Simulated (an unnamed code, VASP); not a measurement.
## Zn in VASP and in the unnamed code

```
Zn
1.0
     2.61962    0.00000    0.00000
    -1.30981    2.26866    0.00000
     0.00000    0.00000    4.86284
Zn
2
Cartesian
  0.0000 1.5124 1.2157
  1.3098 0.7562 3.6471
```

Change from the starting cell: volume scaled by 0.95, crystal datasets.

Alike in both runs: task electric field gradients; functional PBE; k mesh 18 × 18 × 8; occupations fermi-dirac, width 0.03 eV; no spin polarisation.

|  | VASP | unnamed code |
| --- | --- | --- |
| version | VASP 6.6.1 | unnamed code |
| potentials or method | VASP PAW PBE potentials, release 64 (Zn), cutoff 400 eV | all-electron PAW with datasets made for the crystal, scalar-relativistic |

VASP gave:

* pressure (GPa): 3.7
* traceless stress, the component that is largest in VASP (GPa): -0.15
* size of Vzz on the site where it differs most (V/Å²): 38.6

Problem. Estimate the unnamed code's values.

Solution. Pressure (GPa): 3.9; traceless stress, the component that is largest in VASP (GPa): -0.06; size of Vzz on the site where it differs most (V/Å²): 38.2.

The unnamed code ran all-electron here, and VASP with PAW potentials.
